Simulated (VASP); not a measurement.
The system is SiTe7.

```
Si Te
1.0
     0.00000    4.96500    4.96500
     4.96500    0.00000    4.96500
     4.96500    4.96500    0.00000
Si Te
1 7
Direct
  0.00000 0.00000 0.00000
  0.00000 0.50000 0.50000
  0.50000 0.50000 0.00000
  0.50000 0.00000 0.50000
  0.50000 0.00000 0.00000
  0.00000 0.50000 0.00000
  0.50000 0.50000 0.50000
  0.00000 0.00000 0.50000
```

| Property | Result |
| --- | --- |
| Program | VASP 6.6.1 |
| Task | relaxation of cell and atoms |
| Functional | PBE |
| Potentials or basis | VASP PAW PBE potentials, release 64 (Si, Te) |
| Cutoff | 500 eV |
| k mesh | 3 × 3 × 3 |
| Occupations | gaussian, width 0.2 eV |
| Spin | no spin polarisation |

At the start: pressure -4.5 GPa; volume 30.60 Å³/atom.

Q: How do energy, volume and symmetry change on relaxing?

A: Over 3 steps the energy falls by 50.4 meV/atom and the volume is 27.39 Å³/atom (-10.5 %); space group Fm-3m (No. 225, to 0.1 Å) before and after.

Step by step:
| step | energy change (eV) | largest force (eV/Å) | pressure (GPa) | volume (Å³) |
| --- | --- | --- | --- | --- |
| 1 | 0.0000 | 0.0000 | -4.53 | 244.79 |
| 2 | -0.3920 | 0.0000 | 0.98 | 215.39 |
| 3 | -0.4034 | 0.0000 | 0.01 | 219.14 |

Final structure:
```
Si Te
1.0
     0.00000    4.78520    4.78520
     4.78520    0.00000    4.78520
     4.78520    4.78520    0.00000
Si Te
1 7
Direct
  0.00000 0.00000 0.00000
  0.00000 0.50000 0.50000
  0.50000 0.50000 0.00000
  0.50000 0.00000 0.50000
  0.50000 0.00000 0.00000
  0.00000 0.50000 0.00000
  0.50000 0.50000 0.50000
  0.00000 0.00000 0.50000
```

Caveat: the k points lie up to 0.38 Å⁻¹ apart in the final cell, too coarse for converged energies and pressures of a metal.

Run time: the PBE cell relaxation behind this (8 atoms in its input) took 2.3 min of wall time on one MPI rank of Intel Xeon (Emerald Rapids). Command: `mpirun -np 1 vasp_std > vasp.out`. The host was shared with other jobs.
